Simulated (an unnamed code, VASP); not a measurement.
SiO2 in VASP and in the unnamed code

```
Si O
1.0
     4.97270    0.00000    0.00000
     0.00000    4.97270    0.00000
     0.00000    0.00000    6.92570
Si O
4 8
Cartesian
  1.5191 1.5191 0.0000
  0.9672 4.0055 1.7314
  3.4536 3.4536 3.4628
  4.0055 0.9672 5.1943
  1.1758 0.5801 1.2824
  1.9063 3.6621 3.0138
  3.7969 4.3926 4.7452
  3.0664 1.3106 6.4766
  3.6621 1.9063 3.9119
  4.3926 3.7969 2.1805
  1.3106 3.0664 0.4491
  0.5801 1.1758 5.6433
```

Alike in both runs: functional PBE; k mesh 6 × 6 × 5; occupations fermi-dirac, width 0.02 eV; no spin polarisation.

The unnamed code relaxed the structure, and its values are those at the end. VASP's run is a single point on that final structure, the one shown.

|  | VASP | unnamed code |
| --- | --- | --- |
| version | VASP 6.6.1 | unnamed code |
| potentials or method | VASP PAW PBE potentials, release 64 (Si, O) | plane-wave PAW, scalar-relativistic |
| plane-wave cutoff (eV) | 520 | 420 |
| valence electrons in the cell | 64 | 64 |

The unnamed code gave:

- gap on the k mesh at the Fermi level (eV): 5.62
- pressure (GPa): 1.2
- rms of the force components (eV/Å): 0.012

Task: Which values does VASP return?

Result: gap on the k mesh at the Fermi level (eV): 5.62; pressure (GPa): 1.4; rms of the force components (eV/Å): 0.009.

The unnamed code's warnings: stress scf threshold loose.

Run times:

- unnamed code: 32 s of wall time on 4 threads of an Arm Neoverse V1, started by `dft run input.yaml --threads 4 --pin off --max-ram 8192MiB --backend cpu --events-out ev --progress --plain --runs-dir out`.

Each run was timed once on a host shared with other jobs, which can slow it. The unnamed code's time covers its whole relaxation, of 5 steps. The unnamed code was a development build.
